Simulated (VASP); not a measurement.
# NbAl2B3 (P6/mmm) in VASP: single point with PBE

Aim: the single point of NbAl2B3 with PBE.

Everything below comes from runs of VASP 6.6.1. Logs are shortened: lines on timing, memory, paths and dates and some standing lists are left out, and cuts for length are marked.

**1. The cell of the first run**

It takes space group P6/mmm (No. 191, hexagonal). The conventional cell has a = 4.613 Å, b = 4.613 Å, c = 3.529 Å, α = 90.00°, β = 90.00°, γ = 120.00°. Al (site symmetry -6m2) has 6 B at 2.21 Å and 3 Nb at 2.66 Å and 3 Al at 2.66 Å within 2.9 Å. Within 3.6 Å of Nb (site symmetry 6/mmm) lie 6 Al at 2.66 Å and 12 B at 2.90 Å and 2 Nb at 3.53 Å. Within 3.0 Å of B (site symmetry mmm) lie 4 Al at 2.21 Å and 4 B at 2.31 Å and 4 Nb at 2.90 Å.

The cell was generated, and may not be a known phase.

**2. Single point, PBE, collinear spin**

INCAR

```
PREC = Accurate
ENCUT = 500
EDIFF = 1E-6
ISMEAR = 0
SIGMA = 0.1
LREAL = False
LASPH = True
NELM = 200
ALGO = Normal
ISIF = 2
LWAVE = False
LCHARG = False
ISPIN = 2
MAGMOM = 0 0 1 0 0 0
LORBIT = 11
LMAXMIX = 4
GGA = PE
NBANDS = 27
GGA_COMPAT = False
```

KPOINTS

```
Automatic mesh
0
Gamma
  6 6 6
```

POSCAR

```
NbAl2B3
1.0
    4.6132351575      0.0000000000      0.0000000000
   -2.3066175787      3.9951788400      0.0000000000
    0.0000000000      0.0000000000      3.5292657903
Al Nb B
2 1 3
Direct
    0.3333333333      0.6666666667      0.0000000000
    0.6666666667      0.3333333333      0.0000000000
    0.0000000000      0.0000000000      0.0000000000
    0.5000000000      0.0000000000      0.5000000000
    0.5000000000      0.5000000000      0.5000000000
    0.0000000000      0.5000000000      0.5000000000
```

Potentials or basis: VASP PAW PBE potentials, release 64 (Al, Nb_sv, B).

Run with:

```console
cat potpaw_PBE.64/Al/POTCAR potpaw_PBE.64/Nb_sv/POTCAR potpaw_PBE.64/B/POTCAR > POTCAR
mpirun -np 1 vasp_std > vasp.out
```

OUTCAR:

```text
PREC = Accurate
   ENCUT = 500
   EDIFF = 1E-6
   ISMEAR = 0
   LREAL = False
   LASPH = True
   NELM = 200
   ISIF = 2
   ISPIN = 2
   LORBIT = 11
   GGA = PE

 ion  position               nearest neighbor table
   1  0.333  0.667  0.000-   4 2.21   4 2.21   6 2.21   6 2.21   5 2.21   5 2.21   3 2.66   2 2.66
                             2 2.66   3 2.66   3 2.66   2 2.66
   2  0.667  0.333  0.000-   4 2.21   4 2.21   6 2.21   6 2.21   5 2.21   5 2.21   3 2.66   1 2.66
                             1 2.66   3 2.66   3 2.66   1 2.66
   3  0.000  0.000  0.000-   1 2.66   2 2.66   1 2.66   2 2.66   2 2.66   1 2.66
   4  0.500  0.000  0.500-   1 2.21   2 2.21   1 2.21   2 2.21
   5  0.500  0.500  0.500-   1 2.21   2 2.21   1 2.21   2 2.21
   6  0.000  0.500  0.500-   1 2.21   2 2.21   1 2.21   2 2.21

  LATTYP: Found a hexagonal cell.
 ALAT       =     4.6132351575
 C/A-ratio  =     0.7650305414

  Lattice vectors:

 A1 = (   4.6132351575,   0.0000000000,   0.0000000000)
 A2 = (  -2.3066175787,   3.9951788400,   0.0000000000)
 A3 = (   0.0000000000,   0.0000000000,   3.5292657903)

Analysis of symmetry for initial positions (statically):
=====================================================================
 Subroutine PRICEL returns:
 Original cell was already a primitive cell.

 Routine SETGRP: Setting up the symmetry group for a
 hexagonal supercell.

 Subroutine GETGRP returns: Found 24 space group operations
 (whereof 24 operations were pure point group operations)
 out of a pool of 24 trial point group operations.

The static configuration has the point symmetry D_6h.

Analysis of symmetry for dynamics (positions and initial velocities):
=====================================================================
 Subroutine PRICEL returns:
 Original cell was already a primitive cell.

 Routine SETGRP: Setting up the symmetry group for a
 hexagonal supercell.

 Subroutine GETGRP returns: Found 24 space group operations
 (whereof 24 operations were pure point group operations)
 out of a pool of 24 trial point group operations.

The dynamic configuration has the point symmetry D_6h.

Analysis of structural, dynamic, and magnetic symmetry:
=====================================================================
 Subroutine PRICEL returns:
 Original cell was already a primitive cell.

 Routine SETGRP: Setting up the symmetry group for a
 hexagonal supercell.

 Subroutine GETGRP returns: Found 24 space group operations
 (whereof 24 operations were pure point group operations)
 out of a pool of 24 trial point group operations.

The overall configuration has the point symmetry D_6h.

 Subroutine INISYM returns: Found 24 space group operations
 (whereof 24 operations are pure point group operations),
 and found     1 'primitive' translations

----------------------------------------------------------------------------------------

                                     Primitive cell

  volume of cell :      65.0468

  direct lattice vectors                    reciprocal lattice vectors
     4.613235158  0.000000000  0.000000000     0.216767619  0.125150843  0.000000000
    -2.306617579  3.995178840  0.000000000     0.000000000  0.250301686  0.000000000
     0.000000000  0.000000000  3.529265790     0.000000000  0.000000000  0.283345052

  length of vectors
     4.613235158  4.613235157  3.529265790     0.250301686  0.250301686  0.283345052

  position of ions in fractional coordinates (direct lattice)
     0.333333333  0.666666667  0.000000000
     0.666666667  0.333333333  0.000000000
     0.000000000  0.000000000  0.000000000
     0.500000000  0.000000000  0.500000000
     0.500000000  0.500000000  0.500000000
     0.000000000  0.500000000  0.500000000

  ion indices of the primitive-cell ions
   primitive index   ion index
                 1           1
                 2           2
                 3           3
                 4           4
                 5           5
                 6           6

----------------------------------------------------------------------------------------

 KPOINTS: Automatic mesh

Automatic generation of k-mesh.
 Grid dimensions read from file:
 generate k-points for:    6    6    6

 Generating k-lattice:

  Cartesian coordinates                     Fractional coordinates (reciprocal lattice)
     0.036127936  0.020858474  0.000000000     0.166666667  0.000000000  0.000000000
     0.000000000  0.041716948  0.000000000     0.000000000  0.166666667  0.000000000
     0.000000000  0.000000000  0.047224175     0.000000000  0.000000000  0.166666667

  Length of vectors
     0.041716948  0.041716948  0.047224175

  Shift w.r.t. Gamma in fractional coordinates (k-lattice)
     0.000000000  0.000000000  0.000000000

 Subroutine IBZKPT returns following result:
 ===========================================

 Found     28 irreducible k-points:

 Following reciprocal coordinates:
            Coordinates               Weight
  0.000000  0.000000  0.000000      1.000000
  0.166667  0.000000  0.000000      6.000000
  0.333333  0.000000  0.000000      6.000000
  0.500000  0.000000  0.000000      3.000000
  0.166667  0.166667  0.000000      6.000000
  0.333333  0.166667  0.000000     12.000000
[... 16 lines left out ...]
  0.166667  0.000000  0.500000      6.000000
  0.333333  0.000000  0.500000      6.000000
 [... further k-points ...]
   k-points           NKPTS =     28   k-points in BZ     NKDIM =     28   number of bands    NBANDS=     27
   number of dos      NEDOS =    301   number of ions     NIONS =      6
   total plane-waves  NPLWV =  36288
   dimension x,y,z NGX =    36 NGY =   36 NGZ =   28
   dimension x,y,z NGXF=    72 NGYF=   72 NGZF=   56
   ions per type =               2   1   3
   NGX,Y,Z   is equivalent  to a cutoff of  12.97, 12.97, 13.19 a.u.
   NGXF,Y,Z  is equivalent  to a cutoff of  25.95, 25.95, 26.38 a.u.
 SYSTEM =  unknown system
   PREC   = accura    normal or accurate (medium, high low for compatibility)
   ISTART =      0    job   : 0-new  1-cont  2-samecut
   ICHARG =      2    charge: 1-file 2-atom 10-const
   ISPIN  =      2    spin polarized calculation?
   LNONCOLLINEAR =      F non collinear calculations
   LSORBIT =      F    spin-orbit coupling
   LASPH  =      T    aspherical Exc in radial PAW
   ENCUT  =  500.0 eV  36.75 Ry    6.06 a.u.   8.41  8.41  6.43*2*pi/ulx,y,z
   NELM   =    200;   NELMIN=  2; NELMDL= -5     # of ELM steps
   EDIFF  = 0.1E-05   stopping-criterion for ELM
   LREAL  =      F    real-space projection
   EDIFFG = 0.1E-04   stopping-criterion for IOM
   NSW    =      0    number of steps for IOM
   IBRION =     -1    ionic relax: 0-MD 1-quasi-New 2-CG
   NFREE  =      0    steps in history (QN), initial steepest desc. (CG)
   ISIF   =      2    stress and relaxation
   ISYM   =      2    0-nonsym 1-usesym 2-fastsym
   POTIM  = 0.5000    time-step for ionic-motion
   TEBEG  =    0.0;   TEEND  =   0.0 temperature during run
   PSTRESS=    0.0 pullay stress
   NELECT =      28.0000    total number of electrons
   NUPDOWN=      -1.0000    fix difference up-down
   EMIN   =  10.00;   EMAX   =-10.00  energy-range for DOS
   EFERMI =   0.00;   METHOD = LEGACY
   ISMEAR =     0;   SIGMA  =   0.10  broadening in eV -4-tet -1-fermi 0-gaus
   EFERMI_NEDOS =   21; number of points for ismear=-14 and -15
   IALGO  =     38    algorithm
   IMIX   =      4    mixing-type and parameters
     AMIX     =   0.40;   BMIX     =  1.00
     AMIX_MAG =   1.60;   BMIX_MAG =  1.00
  volume/ion in A,a.u.               =      10.84        73.16
  Fermi-wavevector in a.u.,A,eV,Ry     =   1.236096  2.335882 20.788787  1.527933
  Thomas-Fermi vector in A             =   2.370718
   LORBIT       =     11    0 simple, 1 ext, 2 COOP (PROOUT), +10 PAW based schemes
   GGA     = PE    functional components
   LHFCALC =     F    Hartree Fock is set to
   AEXX    =    0.0000 exact exchange contribution
   IVDW    =     0    specifies the selected vdW correction
   LEPSILON=     F    determine dielectric tensor
   LRPA    =     F    only Hartree local field effects (RPA)
 spin polarized calculation
 Gauss-broadening in eV      SIGMA  =   0.10
  energy-cutoff  :      500.00
  volume of cell :       65.05
 maximum number of plane-waves:      1680
 NGX is ok and might be reduce to    36

 number of electron      28.0000001 magnetization       0.0005083

 number of electron      28.0000001 magnetization      -0.0000105

 Free energy of the ion-electron system (eV)
  ---------------------------------------------------
  ext. energy  EPLUGINS =         0.00000000
  ---------------------------------------------------
  free energy    TOTEN  =       -33.71978798 eV

  energy without entropy =      -33.71196705  energy(sigma->0) =      -33.71587752

 E-fermi :  10.0077     XC(G=0): -11.8267

 val. band max:        9.9378152651   @ k =   0.5000   0.0000   0.1667
 cond. band min:      10.0120376641   @ k =   0.1667   0.0000   0.3333
 fundamental gap:      0.0742223990
 Fermi energy:        10.0076667173

 spin component 1

 k-point     1 :       0.0000    0.0000    0.0000
  band No.  band energies     occupation
      1     -45.2332      1.00000
      2     -21.3513      1.00000
      3     -21.3513      1.00000
      4     -21.3260      1.00000
      5      -3.4902      1.00000
      6       2.6956      1.00000
[... 18 lines left out ...]
     25      17.3721      0.00000
     26      17.7739      0.00000

 k-point     2 :       0.1667    0.0000    0.0000
  band No.  band energies     occupation
      1     -45.2331      1.00000
      2     -21.3558      1.00000
      3     -21.3522      1.00000
      4     -21.3257      1.00000
      5      -3.2542      1.00000
      6       1.2922      1.00000
[... 18 lines left out ...]
     25      17.0274      0.00000
[... 608 lines left out ...]
     25      17.6457      0.00000
     26      18.2620      0.00000

 k-point    24 :       0.3333    0.0000    0.5000
  band No.  band energies     occupation
      1     -45.2253      1.00000
      2     -21.4494      1.00000
      3     -21.3491      1.00000
      4     -21.3393      1.00000
      5      -0.8549      1.00000
      6       0.8997      1.00000
[... 18 lines left out ...]
     25      18.0262      0.00000
     26      18.3840      0.00000

 [... further k-points ...]

 spin component 2

 k-point     1 :       0.0000    0.0000    0.0000
  band No.  band energies     occupation
      1     -45.2333      1.00000
      2     -21.3513      1.00000
      3     -21.3513      1.00000
      4     -21.3260      1.00000
      5      -3.4903      1.00000
      6       2.6956      1.00000
[... 18 lines left out ...]
     25      17.3721      0.00000
     26      17.7741      0.00000

 k-point     2 :       0.1667    0.0000    0.0000
  band No.  band energies     occupation
      1     -45.2332      1.00000
      2     -21.3558      1.00000
      3     -21.3522      1.00000
      4     -21.3257      1.00000
      5      -3.2542      1.00000
      6       1.2922      1.00000
[... 18 lines left out ...]
     25      17.0274      0.00000
[... 608 lines left out ...]
     25      17.6457      0.00000
     26      18.2620      0.00000

 k-point    24 :       0.3333    0.0000    0.5000
  band No.  band energies     occupation
      1     -45.2253      1.00000
      2     -21.4494      1.00000
      3     -21.3491      1.00000
      4     -21.3393      1.00000
      5      -0.8549      1.00000
      6       0.8997      1.00000
[... 18 lines left out ...]
     25      18.0262      0.00000
     26      18.3839      0.00000

 [... further k-points ...]

 [bands above 26 left out]

------------------------ aborting loop because EDIFF is reached ----------------------------------------

  FORCE on cell =-STRESS in cart. coord.  units (eV):
  Direction    XX          YY          ZZ          XY          YZ          ZX
  --------------------------------------------------------------------------------------
  -------------------------------------------------------------------------------------
  Total       -0.0496165     -0.0496165      0.0036951     -0.0000000      0.0000000      0.0000000
  in kB       -1.2221097     -1.2221097      0.0910150     -0.0000000      0.0000000      0.0000000
  external PRESSURE =      -0.7844014 kB  Pullay stress =       0.0000000 kB

 VOLUME and BASIS-vectors are now :
 -----------------------------------------------------------------------------
  energy-cutoff  :      500.00
  volume of cell :       65.05
      direct lattice vectors                 reciprocal lattice vectors
     4.613235158  0.000000000  0.000000000     0.216767619  0.125150843  0.000000000
    -2.306617579  3.995178840  0.000000000     0.000000000  0.250301686  0.000000000
     0.000000000  0.000000000  3.529265790     0.000000000  0.000000000  0.283345052

 POSITION                                       TOTAL-FORCE (eV/Angst)
 -----------------------------------------------------------------------------------
     -0.00000      2.66345      0.00000        -0.000000      0.000000     -0.000000
      2.30662      1.33173      0.00000         0.000000     -0.000000      0.000000
      0.00000      0.00000      0.00000        -0.000000      0.000000     -0.000000
      2.30662      0.00000      1.76463        -0.000000      0.000000     -0.000000
      1.15331      1.99759      1.76463        -0.000000      0.000000     -0.000000
     -1.15331      1.99759      1.76463        -0.000000      0.000000     -0.000000
 -----------------------------------------------------------------------------------
    total drift:                                0.000000     -0.000000     -0.000000

  FREE ENERGIE OF THE ION-ELECTRON SYSTEM (eV)
  ---------------------------------------------------
  free  energy   TOTEN  =       -33.7197879820 eV

  energy  without entropy=      -33.7119670514  energy(sigma->0) =      -33.71587752

 total charge

# of ion       s       p       d       tot
------------------------------------------
    1        0.369   0.486   0.000   0.855
    2        0.369   0.486   0.000   0.855
    3        2.137   5.971   2.604  10.712
    4        0.677   1.011   0.000   1.688
    5        0.677   1.011   0.000   1.688
    6        0.677   1.011   0.000   1.688
--------------------------------------------------
tot          4.905   9.976   2.604  17.485

 magnetization (x)

# of ion       s       p       d       tot
------------------------------------------
    1       -0.000  -0.000   0.000  -0.000
    2       -0.000  -0.000   0.000  -0.000
    3        0.000   0.000   0.000   0.000
    4       -0.000  -0.000   0.000  -0.000
    5       -0.000  -0.000   0.000  -0.000
    6       -0.000  -0.000   0.000  -0.000
--------------------------------------------------
tot         -0.000  -0.000   0.000  -0.000
```

Wall time 1.7 min (1 thread of Intel Xeon (Emerald Rapids), shared host); peak memory 0.25 GiB.

Results:

```
Free energy                                           : -33.7198 eV
Pressure                                              : -0.1 GPa
Band gap on the k mesh                                : zero (filled and empty bands overlap)
Net moment                                            : 0.00 μB per cell
Valence electrons inside the program's atomic spheres : Al 0.85; Nb 10.71; B 1.69
```

Stress tensor (GPa, compression positive):
```
-0.12  0.00  0.00
 0.00 -0.12  0.00
 0.00  0.00  0.01
```

Levels at points of the mesh, in eV from the Fermi level:
Spin up:
| k point | band 11 | band 12 | band 13 | band 14 | band 15 | band 16 | band 17 | band 18 |
| --- | --- | --- | --- | --- | --- | --- | --- | --- |
| (0.00, 0.00, 0.00) | -3.76 | -3.18 | 0.28 | 0.28 | 0.54 | 0.56 | 0.56 | 1.68 |
| (0.50, 0.00, 0.00) | -2.37 | -2.01 | -1.22 | -0.75 | -0.39 | 1.04 | 2.16 | 2.62 |
| (0.00, 0.00, 0.50) | -4.42 | -3.81 | -3.81 | 0.42 | 1.70 | 2.16 | 2.16 | 3.03 |
| (0.50, 0.00, 0.50) | -4.16 | -2.01 | -1.13 | 0.12 | 0.90 | 1.20 | 2.14 | 2.92 |
Spin down:
```
           k point  band 11  band 12  band 13  band 14  band 15  band 16  band 17  band 18
(0.00, 0.00, 0.00)    -3.76    -3.18     0.28     0.28     0.54     0.56     0.56     1.68
(0.50, 0.00, 0.00)    -2.37    -2.01    -1.22    -0.75    -0.39     1.04     2.16     2.62
(0.00, 0.00, 0.50)    -4.42    -3.81    -3.81     0.42     1.70     2.16     2.16     3.03
(0.50, 0.00, 0.50)    -4.16    -2.01    -1.13     0.12     0.90     1.20     2.14     2.92
```

The gap in the log of VASP goes by the Fermi energy; the results here count the filled bands.